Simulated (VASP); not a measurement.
# As (R-3m) in VASP: a series of runs

The runs below take As through single point, with PBE0, r2SCAN, r2SCAN-based global hybrid with 10 % exact exchange, r2SCAN-based global hybrid with 15 % exact exchange, r2SCAN-based global hybrid with 25 % exact exchange.

Everything below comes from runs of VASP 6.6.1. Logs are shortened: lines on timing, memory, paths and dates and some standing lists are left out, and cuts for length are marked.

## 1. The cell of the first run

The structure is trigonal, space group R-3m (No. 166). The conventional cell has a = 3.762 Å, b = 3.762 Å, c = 10.542 Å, α = 90.00°, β = 90.00°, γ = 120.00°. As (site symmetry 3m) has 6 As at 2.51 to 3.14 Å within 3.3 Å.

## 2. Single point, PBE0

Input file POSCAR:

```
As
1.0
    1.8807968987      1.0858785957      3.5140619945
   -1.8807968987      1.0858785957      3.5140619945
    0.0000000000     -2.1717571915      3.5140619945
As
2
Direct
    0.2260000000      0.2260000000      0.2260000000
    0.7740000000      0.7740000000      0.7740000000
```

Input file INCAR.step1:

```
SYSTEM = As
ALGO = Normal
EDIFF = 1E-5
ENCUT = 520
GGA = PE
ISIF = 2
ISMEAR = -1
LASPH = .TRUE.
LCHARG = .FALSE.
LREAL = .FALSE.
LWAVE = .TRUE.
NBANDS = 12
NELM = 60
PREC = Accurate
SIGMA = 0.05
```

Input file INCAR.step2:

```
SYSTEM = As
AEXX = 0.25
ALGO = Normal
EDIFF = 1E-6
ENCUT = 520
GGA = PE
ISIF = 2
ISMEAR = -1
ISTART = 1
LASPH = .TRUE.
LCHARG = .FALSE.
LHFCALC = .TRUE.
LREAL = .FALSE.
LWAVE = .FALSE.
NBANDS = 12
NELM = 60
PREC = Accurate
PRECFOCK = Normal
SIGMA = 0.05
```

Input file KPOINTS:

```
k-points
0
G
  6 6 6
  0 0 0
```

Potentials or basis: VASP PAW PBE potentials, release 64 (As).

The run is started by

```
$ cat potpaw_PBE.64/As/POTCAR > POTCAR
$ cp INCAR.step1 INCAR
$ mpirun -np 1 vasp_std > vasp.out
$ cp INCAR.step2 INCAR
$ mpirun -np 1 vasp_std > vasp.out
```

OUTCAR:

```text
SYSTEM = As
   AEXX = 0.25
   EDIFF = 1E-6
   ENCUT = 520
   GGA = PE
   ISIF = 2
   ISMEAR = -1
   ISTART = 1
   LASPH = .TRUE.
   LHFCALC = .TRUE.
   LREAL = .FALSE.
   NELM = 60
   PREC = Accurate
   PRECFOCK = Normal

 ion  position               nearest neighbor table
   1  0.226  0.226  0.226-   2 2.51   2 2.51   2 2.51
   2  0.774  0.774  0.774-   1 2.51   1 2.51   1 2.51

  LATTYP: Found a trigonal (rhomboedric) cell.
 ALAT       =     4.1310000000
 COS(alpha) =     0.5854247172

  Lattice vectors:

 A1 = (   1.8807968987,   1.0858785957,   3.5140619945)
 A2 = (  -1.8807968987,   1.0858785957,   3.5140619945)
 A3 = (   0.0000000000,  -2.1717571915,   3.5140619945)

Analysis of symmetry for initial positions (statically):
=====================================================================
 Subroutine PRICEL returns:
 Original cell was already a primitive cell.

 Routine SETGRP: Setting up the symmetry group for a
 trigonal (rhombohedral) supercell.

 Subroutine GETGRP returns: Found 12 space group operations
 (whereof 12 operations were pure point group operations)
 out of a pool of 12 trial point group operations.

The static configuration has the point symmetry D_3d.

Analysis of symmetry for dynamics (positions and initial velocities):
=====================================================================
 Subroutine PRICEL returns:
 Original cell was already a primitive cell.

 Routine SETGRP: Setting up the symmetry group for a
 trigonal (rhombohedral) supercell.

 Subroutine GETGRP returns: Found 12 space group operations
 (whereof 12 operations were pure point group operations)
 out of a pool of 12 trial point group operations.

The dynamic configuration has the point symmetry D_3d.

 Subroutine INISYM returns: Found 12 space group operations
 (whereof 12 operations are pure point group operations),
 and found     1 'primitive' translations

----------------------------------------------------------------------------------------

                                     Primitive cell

  volume of cell :      43.0610

  direct lattice vectors                    reciprocal lattice vectors
     1.880796899  1.085878596  3.514061995     0.265844760  0.153485544  0.094856987
    -1.880796899  1.085878596  3.514061995    -0.265844760  0.153485544  0.094856987
     0.000000000 -2.171757191  3.514061995     0.000000000 -0.306971087  0.094856987

  length of vectors
     4.131000000  4.131000000  4.131000000     0.321292852  0.321292852  0.321292852
[... 98 lines left out ...]
   IALGO  =     38    algorithm
   IMIX   =      1    mixing-type and parameters
     AMIX     =   0.40;   BMIX     =  1.00
     AMIX_MAG =   1.60;   BMIX_MAG =  1.00
  volume/ion in A,a.u.               =      21.53       145.29
  Fermi-wavevector in a.u.,A,eV,Ry     =   1.006268  1.901570 13.776916  1.012575
  Thomas-Fermi vector in A             =   2.138999
   LORBIT       =      0    0 simple, 1 ext, 2 COOP (PROOUT), +10 PAW based schemes
   GGA     = PE    functional components
   LHFCALC =     T    Hartree Fock is set to
   PRECFOCK=normal    Normal, Fast or Accurate (Low or Medium for compatibility)
   ENCUT4O =  -1.0   cutoff for four orbital integrals eV
   NKREDX  =     1    reduce k-point grid by
   NKREDY  =     1    reduce k-point grid by
   NKREDZ  =     1    reduce k-point grid by
   AEXX    =    0.2500 exact exchange contribution
   HFSCREEN=    0.0000 screening length (either q_TF or 0.3 A-1)
   HFSCREENC=   0.0000 screening length for correlation (either q_TF or 0.3 A-1)
   ENCUTFOCK=  -1.0 apply spherical cutoff to Coloumb kernel
   IVDW    =     0    specifies the selected vdW correction
   LEPSILON=     F    determine dielectric tensor
   LRPA    =     F    only Hartree local field effects (RPA)
 non-spin polarized calculation
  energy-cutoff  :      520.00
  volume of cell :       43.06
 maximum number of plane-waves:      1170
  NGX = 24; NGY = 24; NGZ = 24

 number of electron      10.0000000 magnetization

 Free energy of the ion-electron system (eV)
  ---------------------------------------------------
  ext. energy  EPLUGINS =         0.00000000
  ---------------------------------------------------
  free energy    TOTEN  =       -12.33710171 eV

  energy without entropy =      -12.33515821  energy(sigma->0) =      -12.33612996

 E-fermi :   5.3736     XC(G=0):  -7.8953

 val. band max:        5.3734174441   @ k =   0.3333   0.1667   0.1667
 cond. band min:       6.3163922946   @ k =   0.5000   0.0000   0.0000
 fundamental gap:      0.9429748504
 Fermi energy:         5.3735948694

 k-point     1 :       0.0000    0.0000    0.0000
  band No.  band energies     occupation
      1     -11.9100      2.00000
      2      -1.4019      2.00000
      3       2.0631      2.00000
      4       2.5734      2.00000
      5       2.5734      2.00000
      6       7.6377      0.00000
      7       9.1205      0.00000
      8       9.1205      0.00000
      9      13.1764      0.00000
     10      13.1764      0.00000
     11      13.7578      0.00000
     12      15.1510      0.00000
[... 331 lines left out ...]
 k-point    24 :      -0.3333    0.5000    0.1667
  band No.  band energies     occupation
      1      -8.5752      2.00000
      2      -6.4749      2.00000
      3      -1.9435      2.00000
      4      -0.8430      2.00000
      5       2.4633      2.00000
      6       8.3927      0.00000
      7       9.9991      0.00000
      8      13.0184      0.00000
      9      13.2179      0.00000
     10      15.0475      0.00000
     11      18.2947      0.00000
     12      19.3976      0.00000

 [... further k-points ...]

------------------------ aborting loop because EDIFF is reached ----------------------------------------

  FORCE on cell =-STRESS in cart. coord.  units (eV):
  Direction    XX          YY          ZZ          XY          YZ          ZX
  --------------------------------------------------------------------------------------
  -------------------------------------------------------------------------------------
  Total        0.0718616      0.0718616      0.1915090      0.0000000     -0.0000000      0.0000000
  in kB        2.6737660      2.6737660      7.1255095      0.0000000     -0.0000000      0.0000000
  external PRESSURE =       4.1576805 kB  Pullay stress =       0.0000000 kB

 VOLUME and BASIS-vectors are now :
 -----------------------------------------------------------------------------
  energy-cutoff  :      520.00
  volume of cell :       43.06
      direct lattice vectors                 reciprocal lattice vectors
     1.880796899  1.085878596  3.514061995     0.265844760  0.153485544  0.094856987
    -1.880796899  1.085878596  3.514061995    -0.265844760  0.153485544  0.094856987
     0.000000000 -2.171757191  3.514061995     0.000000000 -0.306971087  0.094856987

 POSITION                                       TOTAL-FORCE (eV/Angst)
 -----------------------------------------------------------------------------------
      0.00000     -0.00000      2.38253         0.000000     -0.000000      0.011730
      0.00000     -0.00000      8.15965         0.000000      0.000000     -0.011730
 -----------------------------------------------------------------------------------
    total drift:                                0.000000     -0.000000      0.000000

  FREE ENERGIE OF THE ION-ELECTRON SYSTEM (eV)
  ---------------------------------------------------
  free  energy   TOTEN  =       -12.3371017113 eV

  energy  without entropy=      -12.3351582131  energy(sigma->0) =      -12.33612996
```

OUTCAR.step1:

```text
SYSTEM = As
   EDIFF = 1E-5
   ENCUT = 520
   GGA = PE
   ISIF = 2
   ISMEAR = -1
   LASPH = .TRUE.
[... 581 lines left out ...]
      0.00000     -0.00000      2.38253         0.000000     -0.000000      0.386276
      0.00000     -0.00000      8.15965         0.000000      0.000000     -0.386276
 -----------------------------------------------------------------------------------
    total drift:                                0.000000     -0.000000      0.000000

  FREE ENERGIE OF THE ION-ELECTRON SYSTEM (eV)
  ---------------------------------------------------
  free  energy   TOTEN  =        -9.3555169949 eV

  energy  without entropy=       -9.3535636646  energy(sigma->0) =       -9.35454033
```

Run time: 21 min. Hardware: 1 thread of Intel Xeon Platinum 8559C (Emerald Rapids), shared host; peak memory 0.2 GiB.

What came out:

```yaml
Free_energy: -12.3371 eV
Pressure: 0.4 GPa
Largest_force: 0.012 eV/Å
Band_gap_on_the_k_mesh: zero (bands 5 and 6 overlap by 0.32 eV)
```

Forces on the atoms (eV/Å):
```
As   0.000  0.000  0.012
As   0.000  0.000 -0.012
```

Caveat: the PAW data sets were made with another functional, which shifts forces and pressure a little.

## 3. Single point, r2SCAN

POSCAR is that of step 2.

Input file INCAR.step1:

```
ALGO = Normal ; EDIFF = 1E-4
ENCUT = 520 ; GGA = PE
ISMEAR = -1 ; LASPH = T
LCHARG = F ; LREAL = F
LWAVE = T ; NBANDS = 12
NELM = 60 ; PREC = Accurate
SIGMA = 0.05
```

Input file INCAR.step2:

```
ALGO = Normal ; EDIFF = 1E-6
ENCUT = 520 ; ISIF = 2
ISMEAR = -1 ; ISTART = 1
LASPH = T ; LCHARG = F
LMIXTAU = T ; LREAL = F
LWAVE = F ; METAGGA = R2SCAN
NBANDS = 12 ; NELM = 60
PREC = Accurate ; SIGMA = 0.05
```

Input file KPOINTS:

```
k-points
0
Gamma
  5 5 5
```

Potentials or basis: VASP PAW PBE potentials, release 64 (As).

The run is started by

```
$ cat potpaw_PBE.64/As/POTCAR > POTCAR
$ cp INCAR.step1 INCAR
$ mpirun -np 1 vasp_std > vasp.out
$ cp INCAR.step2 INCAR
$ mpirun -np 1 vasp_std > vasp.out
```

Run time: 28 s. Hardware: 1 thread of Intel Xeon 6975P-C (Granite Rapids), shared host; peak memory 0.17 GiB.

Results (log left out):

```
Free energy   : -29.4229 eV
Pressure      : 1.7 GPa
Largest force : 0.006 eV/Å
```

Forces on the atoms (eV/Å):
```
As   0.000  0.000  0.006
As   0.000  0.000 -0.006
```

Stress tensor (GPa, compression positive):
```
2.15 0.00 0.00
0.00 2.15 0.00
0.00 0.00 0.80
```

Levels at points of the mesh, in eV from the Fermi level:
```csv
k point,band 3,band 4,band 5,band 6,band 7,band 8
"(0.00, 0.00, 0.00)",-2.89,-2.47,-2.47,1.51,2.79,2.79
```

Caveat: the PAW data sets were made with another functional, which shifts forces and pressure a little.

## 4. Single point, r2SCAN-based global hybrid with 10 % exact exchange

POSCAR is that of step 3.

Input file INCAR.step1:

```
SYSTEM = As
ALGO     = Normal         ! electronic algorithm
EDIFF    = 1E-5           ! SCF threshold, eV
ENCUT    = 520            ! plane-wave cutoff, eV
GGA      = PE             ! functional
ISIF     = 2              ! what is computed and relaxed
ISMEAR   = -1             ! smearing method
LASPH    = .TRUE.         ! aspherical terms in the spheres
LCHARG   = .FALSE.        ! write CHGCAR
LREAL    = .FALSE.        ! projectors in reciprocal space
LWAVE    = .TRUE.         ! write WAVECAR
NBANDS   = 12             ! bands
NELM     = 100            ! most SCF steps
PREC     = Accurate       ! precision mode
SIGMA    = 0.05           ! smearing width, eV
```

Input file INCAR.step2:

```
SYSTEM = As
AEXX     = 0.1            ! exact-exchange fraction
ALGO     = Normal         ! electronic algorithm
EDIFF    = 1E-6           ! SCF threshold, eV
ENCUT    = 520            ! plane-wave cutoff, eV
ISIF     = 2              ! what is computed and relaxed
ISMEAR   = -1             ! smearing method
ISTART   = 1            
LASPH    = .TRUE.         ! aspherical terms in the spheres
LCHARG   = .FALSE.        ! write CHGCAR
LHFCALC  = .TRUE.         ! exact exchange
LMIXTAU  = .TRUE.       
LREAL    = .FALSE.        ! projectors in reciprocal space
LWAVE    = .FALSE.        ! write WAVECAR
METAGGA  = R2SCAN         ! meta-GGA
NBANDS   = 12             ! bands
NELM     = 100            ! most SCF steps
PREC     = Accurate       ! precision mode
PRECFOCK = Normal       
SIGMA    = 0.05           ! smearing width, eV
```

Input file KPOINTS:

```
k-points
0
G
  5 5 5
  0 0 0
```

The run is started by

```
$ cat potpaw_PBE.64/As/POTCAR > POTCAR
$ cp INCAR.step1 INCAR
$ mpirun -np 1 vasp_std > vasp.out
$ cp INCAR.step2 INCAR
$ mpirun -np 1 vasp_std > vasp.out
```

It took 7.9 min on 1 thread of Intel Xeon 6975P-C (Granite Rapids), shared host; peak memory 0.19 GiB.

It converged, with:

```
Free energy   : -28.7263 eV
Pressure      : 0.7 GPa
Largest force : 0.075 eV/Å
```

Forces on the atoms (eV/Å):
```
As   0.000  0.000 -0.075
As   0.000  0.000  0.075
```

Stress tensor (GPa, compression positive):
```
1.01 0.00 0.00
0.00 1.01 0.00
0.00 0.00 0.05
```

Levels at points of the mesh, in eV from the Fermi level:
| k point | band 3 | band 4 | band 5 | band 6 | band 7 | band 8 |
| --- | --- | --- | --- | --- | --- | --- |
| (0.00, 0.00, 0.00) | -3.21 | -2.77 | -2.77 | 1.71 | 3.08 | 3.08 |

Caveat: the PAW data sets were made with another functional, which shifts forces and pressure a little.

## 5. Single point, r2SCAN-based global hybrid with 15 % exact exchange

POSCAR is that of step 4.

Input file INCAR.step1:

```
PREC = Accurate
ENCUT = 520
EDIFF = 1E-5
ISMEAR = -1
SIGMA = 0.05
LREAL = False
LASPH = True
NELM = 60
ALGO = Normal
ISIF = 2
LWAVE = True
LCHARG = False
GGA = PE
NBANDS = 12
```

Input file INCAR.step2:

```
PREC = Accurate
ENCUT = 520
EDIFF = 1E-6
ISMEAR = -1
SIGMA = 0.05
LREAL = False
LASPH = True
NELM = 60
ALGO = Normal
ISIF = 2
LWAVE = False
LCHARG = False
METAGGA = R2SCAN
LHFCALC = True
AEXX = 0.15
LMIXTAU = True
PRECFOCK = Normal
ISTART = 1
NBANDS = 12
```

Input file KPOINTS:

```
Automatic mesh
0
Gamma
  5 5 5
```

The run is started by

```
$ cat potpaw_PBE.64/As/POTCAR > POTCAR
$ cp INCAR.step1 INCAR
$ mpirun -np 1 vasp_std > vasp.out
$ cp INCAR.step2 INCAR
$ mpirun -np 1 vasp_std > vasp.out
```

Run time: 8.7 min. Hardware: 1 thread of Intel Xeon 6975P-C (Granite Rapids), shared host; peak memory 0.19 GiB.

The run converged. Its results:

| Quantity | Value |
| --- | --- |
| Free energy | -28.3850 eV |
| Pressure | 0.2 GPa |
| Largest force | 0.121 eV/Å |

Forces in eV/Å, atoms in the order of the input:
```
As   0.000  0.000 -0.121
As   0.000  0.000  0.121
```

Stress tensor (GPa, compression positive):
```
 0.39  0.00  0.00
 0.00  0.39  0.00
 0.00  0.00 -0.17
```

Levels at points of the mesh, in eV from the Fermi level:
```tsv
k point	band 3	band 4	band 5	band 6	band 7	band 8
(0.00, 0.00, 0.00)	-3.38	-2.92	-2.92	1.82	3.22	3.22
```

Caveat: the PAW data sets were made with another functional, which shifts forces and pressure a little.

[end of part 1 of 2]

The gap in the log of VASP goes by the Fermi energy; the results here count the filled bands.